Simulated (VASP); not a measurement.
# W3Cl (Fm-3m) in VASP: notebook

The runs below take W3Cl through single point, relaxation of cell and atoms, with PBE.

Program: VASP 6.6.1. These are calculated values, not measurements. Logs are shortened: lines on timing, memory, paths and dates and some standing lists are left out, and cuts for length are marked.

## Step 1: The cell of the first run

The structure is cubic, space group Fm-3m (No. 225). Conventional cell: a = 6.396 Å, b = 6.396 Å, c = 6.396 Å, α = 90.00°, β = 90.00°, γ = 90.00°. Within 3.7 Å of W (site symmetry -43m) lie 10 W at 2.77 to 3.20 Å and 4 Cl at 2.77 Å. Within 3.7 Å of W (site symmetry m-3m) lie 8 W at 2.77 Å and 6 Cl at 3.20 Å. Cl (site symmetry m-3m) has 14 W at 2.77 to 3.20 Å within 3.7 Å.

The cell was generated, and may not be a known phase.

## Step 2: Single point, PBE

Contents of INCAR:

```
SYSTEM = W3Cl
PREC = Accurate
ENCUT = 500
EDIFF = 1E-6
ISMEAR = 0
SIGMA = 0.2
LREAL = .False.
LASPH = .True.
NELM = 120
ALGO = Normal
ISIF = 2
LWAVE = .False.
LCHARG = .True.
GGA = PE
LELF = .True.
LVHAR = .True.
NBANDS = 32
GGA_COMPAT = .False.
```

Contents of KPOINTS:

```
regular mesh
0
Gamma
  5 5 5
  0 0 0
```

Contents of POSCAR:

```
W3Cl
1.0
    0.0000000000      3.1981577920      3.1981577920
    3.1981577920      0.0000000000      3.1981577920
    3.1981577920      3.1981577920      0.0000000000
W Cl
3 1
Direct
    0.7500000000      0.7500000000      0.7500000000
    0.2500000000      0.2500000000      0.2500000000
    0.5000000000      0.5000000000      0.5000000000
    0.0000000000      0.0000000000      0.0000000000
```

Potentials or basis: VASP PAW PBE potentials, release 64 (W_sv, Cl).

Launch:

```sh
$ cat potpaw_PBE.64/W_sv/POTCAR potpaw_PBE.64/Cl/POTCAR > POTCAR
$ mpirun -np 1 vasp_std > vasp.out
```

OUTCAR:

```text
SYSTEM = W3Cl
   PREC = Accurate
   ENCUT = 500
   EDIFF = 1E-6
   ISMEAR = 0
   LREAL = .False.
   LASPH = .True.
   NELM = 120
   ISIF = 2
   GGA = PE

 ion  position               nearest neighbor table
   1  0.750  0.750  0.750-   3 2.77   3 2.77   3 2.77   3 2.77   4 2.77   4 2.77   4 2.77   4 2.77
                             2 3.20   2 3.20   2 3.20   2 3.20   2 3.20   2 3.20
   2  0.250  0.250  0.250-   4 2.77   4 2.77   4 2.77   3 2.77   4 2.77   3 2.77   3 2.77   3 2.77
                             1 3.20   1 3.20   1 3.20   1 3.20   1 3.20   1 3.20
   3  0.500  0.500  0.500-   2 2.77   2 2.77   2 2.77   1 2.77   2 2.77   1 2.77   1 2.77   1 2.77

   4  0.000  0.000  0.000-   1 2.77   1 2.77   1 2.77   1 2.77   2 2.77   2 2.77   2 2.77   2 2.77

  LATTYP: Found a face centered cubic cell.
 ALAT       =     6.3963155840

  Lattice vectors:

 A1 = (   0.0000000000,   3.1981577920,   3.1981577920)
 A2 = (   3.1981577920,   0.0000000000,   3.1981577920)
 A3 = (   3.1981577920,   3.1981577920,   0.0000000000)

Analysis of symmetry for initial positions (statically):
=====================================================================
 Subroutine PRICEL returns:
 Original cell was already a primitive cell.

 Routine SETGRP: Setting up the symmetry group for a
 face centered cubic supercell.

 Subroutine GETGRP returns: Found 48 space group operations
 (whereof 48 operations were pure point group operations)
 out of a pool of 48 trial point group operations.

The static configuration has the point symmetry O_h .

Analysis of symmetry for dynamics (positions and initial velocities):
=====================================================================
 Subroutine PRICEL returns:
 Original cell was already a primitive cell.

 Routine SETGRP: Setting up the symmetry group for a
 face centered cubic supercell.

 Subroutine GETGRP returns: Found 48 space group operations
 (whereof 48 operations were pure point group operations)
 out of a pool of 48 trial point group operations.

The dynamic configuration has the point symmetry O_h .

 Subroutine INISYM returns: Found 48 space group operations
 (whereof 48 operations are pure point group operations),
 and found     1 'primitive' translations

----------------------------------------------------------------------------------------

                                     Primitive cell

  volume of cell :      65.4229

  direct lattice vectors                    reciprocal lattice vectors
     0.000000000  3.198157792  3.198157792    -0.156340003  0.156340003  0.156340003
     3.198157792  0.000000000  3.198157792     0.156340003 -0.156340003  0.156340003
     3.198157792  3.198157792  0.000000000     0.156340003  0.156340003 -0.156340003

  length of vectors
     4.522878124  4.522878124  4.522878124     0.270788829  0.270788829  0.270788829

  position of ions in fractional coordinates (direct lattice)
     0.750000000  0.750000000  0.750000000
     0.250000000  0.250000000  0.250000000
     0.500000000  0.500000000  0.500000000
     0.000000000  0.000000000  0.000000000

  ion indices of the primitive-cell ions
   primitive index   ion index
                 1           1
                 2           2
                 3           3
                 4           4

----------------------------------------------------------------------------------------

 KPOINTS: regular mesh

Automatic generation of k-mesh.
 Grid dimensions read from file:
 generate k-points for:    5    5    5

 Generating k-lattice:

  Cartesian coordinates                     Fractional coordinates (reciprocal lattice)
    -0.031268001  0.031268001  0.031268001     0.200000000  0.000000000  0.000000000
     0.031268001 -0.031268001  0.031268001     0.000000000  0.200000000  0.000000000
     0.031268001  0.031268001 -0.031268001     0.000000000  0.000000000  0.200000000

  Length of vectors
     0.054157766  0.054157766  0.054157766

  Shift w.r.t. Gamma in fractional coordinates (k-lattice)
     0.000000000  0.000000000  0.000000000

 Subroutine IBZKPT returns following result:
 ===========================================

 Found     10 irreducible k-points:

 Following reciprocal coordinates:
            Coordinates               Weight
  0.000000  0.000000  0.000000      1.000000
  0.200000  0.000000  0.000000      8.000000
  0.400000  0.000000  0.000000      8.000000
  0.200000  0.200000  0.000000      6.000000
  0.400000  0.200000  0.000000     24.000000
 -0.400000  0.200000  0.000000     24.000000
 -0.200000  0.200000  0.000000     12.000000
  0.400000  0.400000  0.000000      6.000000
 -0.400000  0.400000  0.000000     12.000000
 -0.400000  0.400000  0.200000     24.000000
   k-points           NKPTS =     10   k-points in BZ     NKDIM =     10   number of bands    NBANDS=     32
   number of dos      NEDOS =    301   number of ions     NIONS =      4
   total plane-waves  NPLWV =  46656
   dimension x,y,z NGX =    36 NGY =   36 NGZ =   36
   dimension x,y,z NGXF=    72 NGYF=   72 NGZF=   72
   ions per type =               3   1
   NGX,Y,Z   is equivalent  to a cutoff of  13.23, 13.23, 13.23 a.u.
   NGXF,Y,Z  is equivalent  to a cutoff of  26.46, 26.46, 26.46 a.u.
 SYSTEM =  W3Cl
   PREC   = accura    normal or accurate (medium, high low for compatibility)
   ISTART =      0    job   : 0-new  1-cont  2-samecut
   ICHARG =      2    charge: 1-file 2-atom 10-const
   ISPIN  =      1    spin polarized calculation?
   LNONCOLLINEAR =      F non collinear calculations
   LSORBIT =      F    spin-orbit coupling
   LASPH  =      T    aspherical Exc in radial PAW
   ENCUT  =  500.0 eV  36.75 Ry    6.06 a.u.   8.25  8.25  8.25*2*pi/ulx,y,z
   NELM   =    120;   NELMIN=  2; NELMDL= -5     # of ELM steps
   EDIFF  = 0.1E-05   stopping-criterion for ELM
   LREAL  =      F    real-space projection
   EDIFFG = 0.1E-04   stopping-criterion for IOM
   NSW    =      0    number of steps for IOM
   IBRION =     -1    ionic relax: 0-MD 1-quasi-New 2-CG
   NFREE  =      0    steps in history (QN), initial steepest desc. (CG)
   ISIF   =      2    stress and relaxation
   ISYM   =      2    0-nonsym 1-usesym 2-fastsym
   POTIM  = 0.5000    time-step for ionic-motion
   TEBEG  =    0.0;   TEEND  =   0.0 temperature during run
   PSTRESS=    0.0 pullay stress
   NELECT =      49.0000    total number of electrons
   NUPDOWN=      -1.0000    fix difference up-down
   EMIN   =  10.00;   EMAX   =-10.00  energy-range for DOS
   EFERMI =   0.00;   METHOD = LEGACY
   ISMEAR =     0;   SIGMA  =   0.20  broadening in eV -4-tet -1-fermi 0-gaus
   EFERMI_NEDOS =   21; number of points for ismear=-14 and -15
   IALGO  =     38    algorithm
   IMIX   =      4    mixing-type and parameters
     AMIX     =   0.40;   BMIX     =  1.00
     AMIX_MAG =   1.60;   BMIX_MAG =  1.00
  volume/ion in A,a.u.               =      16.36       110.37
  Fermi-wavevector in a.u.,A,eV,Ry     =   1.486724  2.809501 30.073607  2.210348
  Thomas-Fermi vector in A             =   2.599974
   LORBIT       =      0    0 simple, 1 ext, 2 COOP (PROOUT), +10 PAW based schemes
   GGA     = PE    functional components
   LHFCALC =     F    Hartree Fock is set to
   AEXX    =    0.0000 exact exchange contribution
   IVDW    =     0    specifies the selected vdW correction
   LEPSILON=     F    determine dielectric tensor
   LRPA    =     F    only Hartree local field effects (RPA)
 non-spin polarized calculation
 Gauss-broadening in eV      SIGMA  =   0.20
  energy-cutoff  :      500.00
  volume of cell :       65.42
 maximum number of plane-waves:      1687
 NGX is ok and might be reduce to    36

 number of electron      49.0000000 magnetization

 Free energy of the ion-electron system (eV)
  ---------------------------------------------------
  ext. energy  EPLUGINS =         0.00000000
  ---------------------------------------------------
  free energy    TOTEN  =       -35.85267334 eV

  energy without entropy =      -35.73462810  energy(sigma->0) =      -35.79365072

 E-fermi :  10.2523     XC(G=0): -12.8645

 val. band max:       10.2469617286   @ k =  -0.4000   0.4000   0.0000
 cond. band min:      10.2612968227   @ k =  -0.2000   0.2000   0.0000
 fundamental gap:      0.0143350941
 Fermi energy:        10.2522883314

 k-point     1 :       0.0000    0.0000    0.0000
  band No.  band energies     occupation
      1     -63.8137      2.00000
      2     -63.7784      2.00000
      3     -63.4037      2.00000
      4     -28.0966      2.00000
      5     -28.0966      2.00000
      6     -28.0966      2.00000
[... 24 lines left out ...]
     31      13.5235      0.00000
     32      13.5235      0.00000

 k-point     2 :       0.2000    0.0000    0.0000
  band No.  band energies     occupation
      1     -63.8083      2.00000
      2     -63.7805      2.00000
      3     -63.4070      2.00000
      4     -28.1758      2.00000
      5     -28.1548      2.00000
      6     -28.1548      2.00000
[... 24 lines left out ...]
     31      13.8120      0.00000
     32      13.8120      0.00000

 k-point     3 :       0.4000    0.0000    0.0000
  band No.  band energies     occupation
      1     -63.7970      2.00000
      2     -63.7865      2.00000
      3     -63.4126      2.00000
      4     -28.2011      2.00000
      5     -28.2011      2.00000
      6     -28.1615      2.00000
[... 24 lines left out ...]
     31      14.4399      0.00000
     32      14.4399      0.00000

 k-point     4 :       0.2000    0.2000    0.0000
  band No.  band energies     occupation
      1     -63.8068      2.00000
      2     -63.7809      2.00000
      3     -63.4082      2.00000
      4     -28.2205      2.00000
      5     -28.2205      2.00000
      6     -28.1019      2.00000
[... 164 lines left out ...]
     31      13.5312      0.00000
     32      13.8694      0.00000

 k-point     9 :      -0.4000    0.4000    0.0000
  band No.  band energies     occupation
      1     -63.7919      2.00000
      2     -63.7874      2.00000
      3     -63.4170      2.00000
      4     -28.3098      2.00000
      5     -28.3061      2.00000
      6     -28.1023      2.00000
[... 24 lines left out ...]
     31      13.5319      0.00000
     32      14.4526      0.00000

 k-point    10 :      -0.4000    0.4000    0.2000
  band No.  band energies     occupation
      1     -63.7923      2.00000
      2     -63.7877      2.00000
      3     -63.4163      2.00000
      4     -28.3228      2.00000
      5     -28.2107      2.00000
      6     -28.1441      2.00000
[... 24 lines left out ...]
     31      13.6724      0.00000
     32      14.3400      0.00000

------------------------ aborting loop because EDIFF is reached ----------------------------------------

  FORCE on cell =-STRESS in cart. coord.  units (eV):
  Direction    XX          YY          ZZ          XY          YZ          ZX
  --------------------------------------------------------------------------------------
  -------------------------------------------------------------------------------------
  Total        0.1751977      0.1751977      0.1751977     -0.0000000     -0.0000000      0.0000000
  in kB        4.2905134      4.2905134      4.2905134     -0.0000000     -0.0000000      0.0000000
  external PRESSURE =       4.2905134 kB  Pullay stress =       0.0000000 kB

 VOLUME and BASIS-vectors are now :
 -----------------------------------------------------------------------------
  energy-cutoff  :      500.00
  volume of cell :       65.42
      direct lattice vectors                 reciprocal lattice vectors
     0.000000000  3.198157792  3.198157792    -0.156340003  0.156340003  0.156340003
     3.198157792  0.000000000  3.198157792     0.156340003 -0.156340003  0.156340003
     3.198157792  3.198157792  0.000000000     0.156340003  0.156340003 -0.156340003

 POSITION                                       TOTAL-FORCE (eV/Angst)
 -----------------------------------------------------------------------------------
      4.79724      4.79724      4.79724         0.000000      0.000000      0.000000
      1.59908      1.59908      1.59908        -0.000000     -0.000000     -0.000000
      3.19816      3.19816      3.19816         0.000000      0.000000      0.000000
      0.00000      0.00000      0.00000         0.000000      0.000000      0.000000
 -----------------------------------------------------------------------------------
    total drift:                                0.000000      0.000000      0.000000

  FREE ENERGIE OF THE ION-ELECTRON SYSTEM (eV)
  ---------------------------------------------------
  free  energy   TOTEN  =       -35.8526733367 eV

  energy  without entropy=      -35.7346281048  energy(sigma->0) =      -35.79365072
```

It took 26 s on 1 thread of Intel Xeon (Emerald Rapids), shared host; peak memory 0.2 GiB.

What came out:

```yaml
Free_energy: -35.8527 eV
Pressure: 0.4 GPa
Band_gap_on_the_k_mesh: zero (an odd number of electrons rules out a gap without spin polarisation)
```

Levels at points of the mesh, in eV from the Fermi level:
```
           k point  band 23  band 24  band 25  band 26  band 27  band 28
(0.00, 0.00, 0.00)     0.54     0.54     0.54     1.56     1.56     1.56
```

Caveat: spin-orbit coupling is left out, which moves the levels of the heavy elements.

## Step 3: Single point, PBE

Contents of INCAR:

```
SYSTEM = W3Cl
  PREC = Accurate
  ENCUT = 500
  EDIFF = 1E-6
  ISMEAR = 0
  SIGMA = 0.2
  LREAL = .FALSE.
  LASPH = .TRUE.
  NELM = 120
  ALGO = Normal
  ISIF = 2
  LWAVE = .FALSE.
  LCHARG = .FALSE.
  GGA = PE
  NBANDS = 32
  GGA_COMPAT = .FALSE.
```

Contents of KPOINTS:

```
regular mesh
0
G
  5 5 5
  0 0 0
```

Contents of POSCAR:

```
W3Cl
1.0
    0.0000000000      3.1981596545      3.1981596545
    3.1981596545      0.0000000000      3.1981596545
    3.1981596545      3.1981596545      0.0000000000
W Cl
3 1
Direct
    0.0000000000      0.0000000000      0.0000000000
    0.2500000000      0.2500000000      0.2500000000
    0.7500000000      0.7500000000      0.7500000000
    0.5000000000      0.5000000000      0.5000000000
```

Potentials or basis: VASP PAW PBE potentials, release 64 (W_sv, Cl).

Launch:

```sh
$ cat potpaw_PBE.64/W_sv/POTCAR potpaw_PBE.64/Cl/POTCAR > POTCAR
$ mpirun -np 1 vasp_std > vasp.out
```

Run time: 42 s. Hardware: 1 thread of Intel Xeon 8481C, shared host; peak memory 0.2 GiB.

The run converged. Its results:

- Free energy: -35.8527 eV
- Pressure: 0.4 GPa
- Band gap on the k mesh: zero (an odd number of electrons rules out a gap without spin polarisation)

Levels at points of the mesh, in eV from the Fermi level:
| k point | band 23 | band 24 | band 25 | band 26 | band 27 | band 28 |
| --- | --- | --- | --- | --- | --- | --- |
| (0.00, 0.00, 0.00) | 0.54 | 0.54 | 0.54 | 1.56 | 1.56 | 1.56 |

Caveat: spin-orbit coupling is left out, which moves the levels of the heavy elements.

## Step 4: Relaxation of cell and atoms, PBE

This run uses another cell than the first one, of 20.97 Å³/atom.

Contents of INCAR:

```
SYSTEM = W3Cl
  PREC = Accurate
  ENCUT = 500
  EDIFF = 1E-7
  ISMEAR = 0
  SIGMA = 0.2
  LREAL = .False.
  LASPH = .True.
  NELM = 120
  ALGO = Normal
  ISIF = 3
  LWAVE = .False.
  LCHARG = .False.
  GGA = PE
  IBRION = 2
  NSW = 36
  EDIFFG = -0.08
  GGA_COMPAT = .False.
  NELMIN = 4
```

Contents of KPOINTS:

```
regular mesh
0
Gamma
  5 5 5
  0 0 0
```

Contents of POSCAR:

```
W3Cl
1.0
    0.0000000000      3.4741616500      3.4741616500
    3.4741616500      0.0000000000      3.4741616500
    3.4741616500      3.4741616500      0.0000000000
W Cl
3 1
Direct
    0.0000000000      0.0000000000      0.0000000000
    0.2500000000      0.2500000000      0.2500000000
    0.7500000000      0.7500000000      0.7500000000
    0.5000000000      0.5000000000      0.5000000000
```

Launch:

```sh
$ cat potpaw_PBE.64/W_sv/POTCAR potpaw_PBE.64/Cl/POTCAR > POTCAR
$ mpirun -np 1 vasp_std > vasp.out
```

Wall time 2.9 min (1 thread of Intel Xeon 8481C, shared host); peak memory 0.22 GiB.

Results (log left out):

```yaml
Free_energy: -35.8607 eV
Relaxed_volume: 16.40 Å³/atom
Relaxed_cell: a = 4.527 Å, b = 4.527 Å, c = 4.527 Å, α = 60.00°, β = 60.00°, γ = 60.00°
Space_group_after_relaxing_to_0.1_Å: Fm-3m (No. 225)
Pressure_after_relaxing: 0.0 GPa
Band_gap_on_the_k_mesh: zero (an odd number of electrons rules out a gap without spin polarisation)
```

Final structure:
```xyz
4
Lattice="0.0000 3.2008 3.2008 3.2008 0.0000 3.2008 3.2008 3.2008 0.0000" Properties=species:S:1:pos:R:3 pbc="T T T"
W     0.0000    0.0000    0.0000
W     1.6004    1.6004    1.6004
W     4.8012    4.8012    4.8012
Cl    3.2008    3.2008    3.2008
```

Levels at points of the mesh, in eV from the Fermi level:
```tsv
k point	band 23	band 24	band 25	band 26	band 27	band 28
(0.00, 0.00, 0.00)	0.53	0.53	0.53	1.56	1.56	1.56
```

Caveat: the volume moved by over 15 % at a fixed basis, so the end points are rough; spin-orbit coupling is left out, which moves the levels of the heavy elements.
